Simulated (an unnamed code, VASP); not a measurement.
# Cs2VH6: VASP beside the unnamed code

```
Cs V H
1.0
     0.00000    4.23818    4.23818
     4.23818    0.00000    4.23818
     4.23818    4.23818    0.00000
Cs V H
2 1 6
Cartesian
  6.3573 6.3573 6.3573
  2.1191 2.1191 2.1191
  0.0000 0.0000 0.0000
  4.2382 4.2382 6.5646
  4.2382 1.9117 4.2382
  1.9117 4.2382 4.2382
  4.2382 4.2382 1.9117
  4.2382 6.5646 4.2382
  6.5646 4.2382 4.2382
```

Change from the starting cell: species swapped into the Na2H6Pt type (Fm-3m, No. 225).

Alike in both runs: task relaxation of cell and atoms; functional PBE; k mesh 4 × 4 × 4; occupations gaussian, width 0.1 eV; collinear spin.

```csv
,VASP,unnamed code
version,VASP 6.6.1,unnamed code
potentials or method,"VASP PAW PBE potentials, release 64 (Cs_sv, V_sv, H)","scalar-relativistic, plane waves, PAW"
plane-wave cutoff (eV),600,420
valence electrons in the cell,37,37
```

The unnamed code gave:

- gap on the k mesh at the Fermi level, each at its own relaxed structure (eV): none
- net moment per atom (μB): 0.11
- size of the moment on the site where the two differ most (μB): 0.68
- relaxed volume (Å³/atom): 21.05
- relaxed length of the cell vector where the two differ most in proportion (Å): 6.447

Question: What did VASP give for the same quantities?

Answer: gap on the k mesh at the Fermi level, each at its own relaxed structure (eV): none; net moment per atom (μB): 0.11; size of the moment on the site where the two differ most (μB): 0.96; relaxed volume (Å³/atom): 21.57; relaxed length of the cell vector where the two differ most in proportion (Å): 6.500.

Site moments also hang on the region over which each program counts them. A gap of «none» marks a metal or a gap that the smearing closes.

Neither program's run includes spin-orbit coupling. Noted on VASP's run: the volume moved by over 15 %.

Time and hardware:

- unnamed code: 34 s of wall time on 1 thread of an Arm Neoverse V1, started by `dft run input.yaml --threads 1 --pin off --max-ram 2048MiB --backend cpu --events-out ev --progress --plain --runs-dir out`.

Each time is that of a single run on a shared host, so it is rough. The unnamed code's time covers its whole relaxation, of 5 steps. The unnamed code was a development build.
